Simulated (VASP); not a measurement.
Here is a VASP 6.6.1 calculation.

File INCAR:

```
SYSTEM = ZnSe7
PREC     = Accurate       ! precision mode
ENCUT    = 500            ! plane-wave cutoff, eV
EDIFF    = 1E-6           ! SCF threshold, eV
ISMEAR   = 0              ! smearing method
SIGMA    = 0.2            ! smearing width, eV
LREAL    = .FALSE.        ! projectors in reciprocal space
LASPH    = .TRUE.         ! aspherical terms in the spheres
NELM     = 120            ! most SCF steps
ALGO     = Normal         ! electronic algorithm
ISIF     = 2              ! what is computed and relaxed
LWAVE    = .FALSE.        ! write WAVECAR
LCHARG   = .TRUE.         ! write CHGCAR
GGA      = PE             ! functional
LELF     = .TRUE.         ! ELF
LVHAR    = .TRUE.       
NBANDS   = 37             ! bands
GGA_COMPAT= .FALSE.
```

File KPOINTS:

```
Automatic mesh
0
G
  3 3 3
  0 0 0
```

The input POSCAR:

```
ZnSe7
1.0
   -3.4193416766      3.4193416766      3.4193416766
    3.4193416766     -3.4193416766      3.4193416766
    3.4193416766      3.4193416766     -3.4193416766
Zn Se
1 7
Direct
    0.0000000000      0.0000000000      0.0000000000
    0.0000000000      0.5000000000      0.5000000000
    0.5000000000      0.5000000000      0.0000000000
    0.5000000000      0.0000000000      0.5000000000
    0.0000000000      0.0000000000      0.5000000000
    0.0000000000      0.5000000000      0.0000000000
    0.5000000000      0.0000000000      0.0000000000
    0.5000000000      0.5000000000      0.5000000000
```

Potentials or basis: VASP PAW PBE potentials, release 64 (Zn, Se).

Command:

```sh
$ cat potpaw_PBE.64/Zn/POTCAR potpaw_PBE.64/Se/POTCAR > POTCAR
$ mpirun -np 1 vasp_std > vasp.out
```

What does it give for the band gap on the k mesh?

Zero (bands 27 and 28 overlap by 0.98 eV).

Estimate the pressure.

0.7 GPa.

Caveat: the k points lie up to 0.43 Å⁻¹ apart, too coarse for converged energies and pressures of a metal.

Time and hardware: the PBE single point behind this (8 atoms in its input) needed 50 s of wall time on one MPI rank of Intel Xeon 8481C. The host was shared with other jobs, which can slow a run.
